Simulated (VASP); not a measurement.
Here is a VASP 6.6.1 calculation.

The input INCAR:

```
SYSTEM = YN
ALGO = Normal
EDIFF = 1E-6
ENCUT = 600
GGA = PE
GGA_COMPAT = .FALSE.
ISIF = 2
ISMEAR = 0
LASPH = .TRUE.
LCHARG = .FALSE.
LREAL = .FALSE.
LWAVE = .FALSE.
NBANDS = 15
NELM = 120
PREC = Accurate
SIGMA = 0.01
```

The input KPOINTS:

```
k-points
0
G
  12 12 12
  0 0 0
```

Contents of POSCAR:

```
YN
1.0
    0.0000000000      2.5010404490      2.5010404490
    2.5010404490      0.0000000000      2.5010404490
    2.5010404490      2.5010404490      0.0000000000
Y N
1 1
Direct
    0.0000000000      0.0000000000      0.0000000000
    0.5000000000      0.5000000000      0.5000000000
```

Potentials or basis: VASP PAW PBE potentials, release 64 (Y_sv, N).

Launch:

```console
$ cat potpaw_PBE.64/Y_sv/POTCAR potpaw_PBE.64/N/POTCAR > POTCAR
$ mpirun -np 1 vasp_std > vasp.out
```

Task: Estimate the pressure.

Result: -8.4 GPa.

Task: Estimate the band gap on the k mesh.

Result: 0.30 eV (least direct gap 0.73 eV).

Caveat: the cell stands under tension; semilocal functionals underestimate gaps, and a narrow one can read as zero. A k mesh can miss the band edges.

The PBE single point behind this (2 atoms in its input) took 17 s (wall time) on one MPI rank of Intel Xeon 6975P-C (Granite Rapids). The host was shared, so the time is rough.
